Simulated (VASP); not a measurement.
A run of VASP 6.6.1:

Contents of INCAR:

```
SYSTEM = Sr3Mg
  ALGO = Normal
  EDIFF = 1E-6
  ENCUT = 600
  GGA = PS
  GGA_COMPAT = .FALSE.
  ISIF = 2
  ISMEAR = -1
  LASPH = .TRUE.
  LCHARG = .TRUE.
  LELF = .TRUE.
  LREAL = .FALSE.
  LVHAR = .TRUE.
  LWAVE = .FALSE.
  NBANDS = 24
  NELM = 120
  PREC = Accurate
  SIGMA = 0.1
```

The input KPOINTS:

```
k-points
0
G
  4 4 1
  0 0 0
```

The input POSCAR:

```
Sr3Mg
1.0
    4.2078400000      0.0000000000      0.0000000000
   -2.1039200000      3.6440900000      0.0000000000
    0.0000000000      0.0000000000     12.3733500000
Sr Mg
3 1
Direct
    0.6667623708      0.3326103078      0.0003565891
   -0.0009588604     -0.0012056749      0.2845411036
   -0.0004046881      0.0010010858      0.7150546926
    0.6712372704      0.3366774024      0.5001716523
```

Potentials or basis: VASP PAW PBE potentials, release 64 (Sr_sv, Mg).

Launch:

```console
$ cat potpaw_PBE.64/Sr_sv/POTCAR potpaw_PBE.64/Mg/POTCAR > POTCAR
$ mpirun -np 1 vasp_std > vasp.out
```

Hardware: 1 thread of Intel Xeon 8481C (shared host).

Question: Estimate the wall time of this run.

Answer: It took 81 s on 1 thread of Intel Xeon 8481C (shared host), peak memory 0.36 GiB. Counts: scf iterations 13, k points 10.
